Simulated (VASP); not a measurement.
# Bi (Im-3m) in VASP: a series of runs, part 2 of 2

VASP 6.6.1. Earlier steps stand in the parts before.

## (3) Single point, LDA

This run uses another cell than the first one, of 29.26 Å³/atom.

INCAR

```
SYSTEM = Bi
ALGO = Normal
EDIFF = 1E-6
ENCUT = 500
GGA = CA
GGA_COMPAT = .False.
ISIF = 2
ISMEAR = 0
LASPH = .True.
LCHARG = .False.
LREAL = .False.
LWAVE = .False.
NBANDS = 14
NELM = 120
PREC = Accurate
SIGMA = 0.1
```

KPOINTS

```
k-points
0
Gamma
  16 16 16
  0 0 0
```

POSCAR

```
Bi
1.0
   -1.9411403364      1.9411403364      1.9411403364
    1.9411403364     -1.9411403364      1.9411403364
    1.9411403364      1.9411403364     -1.9411403364
Bi
1
Direct
    0.0000000000      0.0000000000      0.0000000000
```

Potentials or basis: VASP PAW LDA potentials, release 64 (Bi_d).

Launch:

```
$ cat potpaw_LDA.64/Bi_d/POTCAR > POTCAR
$ mpirun -np 1 vasp_std > vasp.out
```

OUTCAR:

```text
SYSTEM = Bi
   EDIFF = 1E-6
   ENCUT = 500
   GGA = CA
   ISIF = 2
   ISMEAR = 0
   LASPH = .True.
   LREAL = .False.
   NELM = 120
   PREC = Accurate

 ion  position               nearest neighbor table
   1  0.000  0.000  0.000-

  LATTYP: Found a body centered cubic cell.
 ALAT       =     3.8822806728

  Lattice vectors:

 A1 = (  -1.9411403364,   1.9411403364,   1.9411403364)
 A2 = (   1.9411403364,  -1.9411403364,   1.9411403364)
[... 586 lines left out ...]
     12      20.4710      0.00000
     13      22.7193      0.00000
     14      22.9557      0.00000

 [... further k-points ...]

------------------------ aborting loop because EDIFF is reached ----------------------------------------

  FORCE on cell =-STRESS in cart. coord.  units (eV):
  Direction    XX          YY          ZZ          XY          YZ          ZX
  --------------------------------------------------------------------------------------
  -------------------------------------------------------------------------------------
  Total        0.0223049      0.0223049      0.0223049     -0.0000000     -0.0000000      0.0000000
  in kB        1.2214601      1.2214601      1.2214601     -0.0000000     -0.0000000      0.0000000
  external PRESSURE =       1.2214601 kB  Pullay stress =       0.0000000 kB

 VOLUME and BASIS-vectors are now :
 -----------------------------------------------------------------------------
  energy-cutoff  :      500.00
  volume of cell :       29.26
      direct lattice vectors                 reciprocal lattice vectors
    -1.941140336  1.941140336  1.941140336     0.000000000  0.257580552  0.257580552
     1.941140336 -1.941140336  1.941140336     0.257580552  0.000000000  0.257580552
     1.941140336  1.941140336 -1.941140336     0.257580552  0.257580552  0.000000000

 POSITION                                       TOTAL-FORCE (eV/Angst)
 -----------------------------------------------------------------------------------
      0.00000      0.00000      0.00000         0.000000      0.000000      0.000000
 -----------------------------------------------------------------------------------
    total drift:                               -0.000000     -0.000000     -0.000000

  FREE ENERGIE OF THE ION-ELECTRON SYSTEM (eV)
  ---------------------------------------------------
  free  energy   TOTEN  =        -4.4674798149 eV

  energy  without entropy=       -4.4643961575  energy(sigma->0) =       -4.46593799
```

stdout:

```text
POSCAR found type information on POSCAR Bi
 POSCAR found :  1 types and       1 ions
 scaLAPACK will be used
 LDA part: xc-table for (Slater(with rela. corr.)+CA(PZ))
 , standard interpolation
 POSCAR, INCAR and KPOINTS ok, starting setup
 FFT: planning ... GRIDC
 FFT: planning ... GRID_SOFT
 FFT: planning ... GRID
 WAVECAR not read
 entering main loop
```

It took 46 s on 1 thread of Intel Xeon 8481C, shared host; peak memory 0.17 GiB.

What came out:

```
Free energy            : -4.4675 eV
Pressure               : 0.1 GPa
Band gap on the k mesh : zero (an odd number of electrons rules out a gap without spin polarisation)
```

Levels at points of the mesh, in eV from the Fermi level:
```tsv
k point	band 4	band 5	band 6	band 7	band 8	band 9	band 10	band 11
(0.00, 0.00, 0.00)	-22.85	-22.85	-13.96	5.52	5.52	5.52	10.08	10.55
(0.50, 0.00, 0.00)	-22.86	-22.75	-10.56	-5.41	1.67	3.61	6.29	7.82
(0.50, 0.50, 0.50)	-22.77	-22.77	-8.17	-1.94	-1.94	-1.94	3.57	3.57
```

Caveat: spin-orbit coupling is left out, which moves the levels of the heavy elements.

## (4) Single point, LDA

This run uses another cell than the first one, of 29.36 Å³/atom.

INCAR

```
PREC = Accurate ; ENCUT = 500
EDIFF = 1E-6 ; ISMEAR = -1
SIGMA = 0.15 ; LREAL = False
LASPH = True ; NELM = 120
ALGO = Normal ; ISIF = 2
LWAVE = False ; LCHARG = False
NBANDS = 14 ; GGA_COMPAT = False
```

KPOINTS

```
Automatic mesh
0
Gamma
  16 16 16
```

POSCAR

```
Bi
1.0
   -1.9433519186      1.9433519186      1.9433519186
    1.9433519186     -1.9433519186      1.9433519186
    1.9433519186      1.9433519186     -1.9433519186
Bi
1
Direct
    0.0000000000      0.0000000000      0.0000000000
```

Launch:

```
$ cat potpaw_LDA.64/Bi_d/POTCAR > POTCAR
$ mpirun -np 1 vasp_std > vasp.out
```

It took 34 s on 1 thread of Intel Xeon 8481C, shared host; peak memory 0.18 GiB.

It converged, with:

* Free energy: -4.4898 eV
* Pressure: 0.1 GPa
* Band gap on the k mesh: zero (an odd number of electrons rules out a gap without spin polarisation)

Levels at points of the mesh, in eV from the Fermi level:
```
           k point  band 4  band 5  band 6  band 7  band 8  band 9  band 10  band 11
(0.00, 0.00, 0.00)  -22.85  -22.85  -13.94    5.49    5.49    5.49    10.03    10.54
(0.50, 0.00, 0.00)  -22.86  -22.75  -10.56   -5.40    1.66    3.60     6.27     7.80
(0.50, 0.50, 0.50)  -22.77  -22.77   -8.19   -1.94   -1.94   -1.94     3.56     3.56
```

Caveat: spin-orbit coupling is left out, which moves the levels of the heavy elements.

## (5) Single point, LDA (31.89 Å³/atom)

This run uses another cell than the first one, of 31.89 Å³/atom.

INCAR

```
ALGO     = Normal         # electronic algorithm
EDIFF    = 1E-6           # SCF threshold, eV
ENCUT    = 500            # plane-wave cutoff, eV
GGA      = CA             # functional
GGA_COMPAT= False        
ISIF     = 2              # what is computed and relaxed
ISMEAR   = 0              # smearing method
LASPH    = True           # aspherical terms in the spheres
LCHARG   = False          # write CHGCAR
LREAL    = False          # projectors in reciprocal space
LWAVE    = False          # write WAVECAR
NBANDS   = 14             # bands
NELM     = 120            # most SCF steps
PREC     = Accurate       # precision mode
SIGMA    = 0.1            # smearing width, eV
```

KPOINTS

```
k-points
0
Gamma
  16 16 16
```

POSCAR

```
Bi
1.0
   -1.9977099537      1.9977099537      1.9977099537
    1.9977099537     -1.9977099537      1.9977099537
    1.9977099537      1.9977099537     -1.9977099537
Bi
1
Direct
    0.0000000000      0.0000000000      0.0000000000
```

Potentials or basis: VASP PAW LDA potentials, release 64 (Bi_d).

Launch:

```
$ cat potpaw_LDA.64/Bi_d/POTCAR > POTCAR
$ mpirun -np 1 vasp_std > vasp.out
```

OUTCAR:

```text
EDIFF = 1E-6
   ENCUT = 500
   GGA = CA
   ISIF = 2
   ISMEAR = 0
   LASPH = True
   LREAL = False
   NELM = 120
   PREC = Accurate

 ion  position               nearest neighbor table
   1  0.000  0.000  0.000-

  LATTYP: Found a body centered cubic cell.
 ALAT       =     3.9954199074

  Lattice vectors:

 A1 = (  -1.9977099537,   1.9977099537,   1.9977099537)
 A2 = (   1.9977099537,  -1.9977099537,   1.9977099537)
[... 587 lines left out ...]
     13      20.9483      0.00000
     14      21.4262      0.00000

 [... further k-points ...]

------------------------ aborting loop because EDIFF is reached ----------------------------------------

  FORCE on cell =-STRESS in cart. coord.  units (eV):
  Direction    XX          YY          ZZ          XY          YZ          ZX
  --------------------------------------------------------------------------------------
  -------------------------------------------------------------------------------------
  Total       -0.8615339     -0.8615339     -0.8615339      0.0000000      0.0000000      0.0000000
  in kB      -43.2838277    -43.2838277    -43.2838277      0.0000000      0.0000000      0.0000000
  external PRESSURE =     -43.2838277 kB  Pullay stress =       0.0000000 kB

 VOLUME and BASIS-vectors are now :
 -----------------------------------------------------------------------------
  energy-cutoff  :      500.00
  volume of cell :       31.89
      direct lattice vectors                 reciprocal lattice vectors
    -1.997709954  1.997709954  1.997709954     0.000000000  0.250286584  0.250286584
     1.997709954 -1.997709954  1.997709954     0.250286584  0.000000000  0.250286584
     1.997709954  1.997709954 -1.997709954     0.250286584  0.250286584  0.000000000

 POSITION                                       TOTAL-FORCE (eV/Angst)
 -----------------------------------------------------------------------------------
      0.00000      0.00000      0.00000         0.000000      0.000000      0.000000
 -----------------------------------------------------------------------------------
    total drift:                               -0.000000     -0.000000     -0.000000

  FREE ENERGIE OF THE ION-ELECTRON SYSTEM (eV)
  ---------------------------------------------------
  free  energy   TOTEN  =        -4.4305253498 eV

  energy  without entropy=       -4.4258270628  energy(sigma->0) =       -4.42817621
```

OSZICAR:

```text
N       E                     dE             d eps       ncg     rms          rms(c)
DAV:   1     0.114736835970E+03    0.11474E+03   -0.74245E+03  4108   0.118E+03
DAV:   2     0.221138560111E+01   -0.11253E+03   -0.10921E+03  4414   0.337E+02
DAV:   3    -0.427936991634E+01   -0.64908E+01   -0.64692E+01  5158   0.793E+01
DAV:   4    -0.443289251172E+01   -0.15352E+00   -0.15349E+00  5162   0.131E+01
DAV:   5    -0.443942917113E+01   -0.65367E-02   -0.65365E-02  5850   0.241E+00    0.468E-01
DAV:   6    -0.443257285978E+01    0.68563E-02   -0.88010E-03  5454   0.127E+00    0.273E-01
DAV:   7    -0.443060326734E+01    0.19696E-02   -0.48670E-03  5416   0.923E-01    0.767E-02
DAV:   8    -0.443052439537E+01    0.78872E-04   -0.42071E-04  5212   0.317E-01    0.931E-03
DAV:   9    -0.443052525535E+01   -0.85997E-06   -0.10402E-05  5816   0.422E-02    0.379E-03
DAV:  10    -0.443052534981E+01   -0.94462E-07   -0.79985E-07  3770   0.130E-02
   1 F= -.44305253E+01 E0= -.44281762E+01  d E =-.469829E-02
```

Run time: 45 s. Hardware: 1 thread of Intel Xeon 8481C, shared host; peak memory 0.18 GiB.

Results:

```
Free energy            : -4.4305 eV
Pressure               : -4.3 GPa
Band gap on the k mesh : zero (an odd number of electrons rules out a gap without spin polarisation)
```

Caveat: the cell stands under tension; spin-orbit coupling is left out, which moves the levels of the heavy elements.

## (6) Single point, LDA (28.38 Å³/atom)

This run uses another cell than the first one, of 28.38 Å³/atom.

INCAR

```
SYSTEM = Bi
ALGO = Normal
EDIFF = 1E-6
ENCUT = 500
GGA_COMPAT = .False.
ISIF = 2
ISMEAR = 0
LASPH = .True.
LCHARG = .False.
LREAL = .False.
LWAVE = .False.
NBANDS = 14
NELM = 120
PREC = Accurate
SIGMA = 0.1
```

KPOINTS

```
k-points
0
Gamma
  16 16 16
  0 0 0
```

POSCAR

```
Bi
1.0
   -1.9215315176      1.9215315176      1.9215315176
    1.9215315176     -1.9215315176      1.9215315176
    1.9215315176      1.9215315176     -1.9215315176
Bi
1
Direct
    0.0000000000      0.0000000000      0.0000000000
```

Potentials or basis: VASP PAW LDA potentials, release 64 (Bi_d).

Launch:

```
$ cat potpaw_LDA.64/Bi_d/POTCAR > POTCAR
$ mpirun -np 1 vasp_std > vasp.out
```

It took 11 s on 1 thread of Intel Xeon 8481C, shared host; peak memory 0.16 GiB.

The run converged. Its results:

- Free energy: -4.4609 eV
- Pressure: 2.2 GPa
- Band gap on the k mesh: zero (an odd number of electrons rules out a gap without spin polarisation)

Levels at points of the mesh, in eV from the Fermi level:
```
           k point  band 5  band 6  band 7  band 8  band 9  band 10
(0.00, 0.00, 0.00)  -22.86  -14.19    5.76    5.76    5.76    10.51
(0.50, 0.00, 0.00)  -22.75  -10.61   -5.61    1.73    3.70     6.42
(0.50, 0.50, 0.50)  -22.78   -8.07   -2.01   -2.01   -2.01     3.54
```

Caveat: spin-orbit coupling is left out, which moves the levels of the heavy elements.

## (7) The runs side by side

```tsv
cell	k mesh	smearing	gap on the mesh (eV)	pressure (GPa)
a = 3.432 Å, angles 109.5°, 1 atom	6 × 6 × 6	gaussian 0.1 eV	none	-3.0
a = 3.362 Å, angles 109.5°, 1 atom	16 × 16 × 16	gaussian 0.1 eV	none	0.1
a = 3.366 Å, angles 109.5°, 1 atom	16 × 16 × 16	fermi-dirac 0.15 eV	none	0.1
a = 3.460 Å, angles 109.5°, 1 atom	16 × 16 × 16	gaussian 0.1 eV	none	-4.3
a = 3.328 Å, angles 109.5°, 1 atom	16 × 16 × 16	gaussian 0.1 eV	none	2.2
```

Alike in all rows: task single point; level LDA; potentials or basis VASP PAW LDA potentials, release 64 (Bi_d); no spin polarisation; cutoff (eV) 500.

Caveats: some runs use coarse meshes; spin-orbit coupling is left out, which moves the levels of the heavy elements; the cell stands under tension (at least some runs).

Absolute energies hang on the potentials; compare differences alone.
